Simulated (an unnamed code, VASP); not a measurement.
**GdRu3: VASP beside the unnamed code**

```
CELL_PARAMETERS angstrom
4.06838 0.00000 0.00000
0.00000 4.06838 0.00000
0.00000 0.00000 4.06838
ATOMIC_POSITIONS crystal
Gd 0.00000 0.00000 0.00000
Ru 0.00000 0.50000 0.50000
Ru 0.50000 0.50000 0.00000
Ru 0.50000 0.00000 0.50000
```

Alike in both runs: task single point; functional PBE; k mesh 8 × 8 × 8; occupations gaussian, width 0.05 eV; no spin polarisation; Hubbard terms Gd f U = 6.0 eV.

|  | VASP | unnamed code |
| --- | --- | --- |
| version | VASP 6.6.1 | unnamed code |
| potentials or method | VASP PAW PBE potentials, release 64 (Gd, Ru_pv) | scalar-relativistic, plane waves, PAW |
| plane-wave cutoff (eV) | 520 | 420 |
| valence electrons in the cell | 60 | 66 |

VASP gave:

```
gap on the k mesh at the Fermi level (eV) : none
pressure (GPa)                            : -4.1
```

**Question.** Estimate the unnamed code's values.

**Answer.** gap on the k mesh at the Fermi level (eV): none; pressure (GPa): 0.0.

The programs project onto different local orbitals, so the same U acts differently, and such runs can settle in different states. A gap of «none» marks a metal or a gap that the smearing closes. VASP's potentials hold 60 valence electrons a cell and the unnamed code's 66, so a difference there can come from the potentials and not from the codes. The unnamed code's warnings: filled band counts differ across k points.

Spin-orbit coupling is off throughout.

Run times:

- unnamed code: 15 s of wall time on 2 threads of an Arm Neoverse V2, started by `dft run input.yaml --threads 2 --pin off --max-ram 2662MiB --backend cpu --events-out ev --progress --plain --runs-dir out`.

Each run was timed once on a shared host, so it is rough. A time includes anything else that the run computed. The unnamed code was a development build.
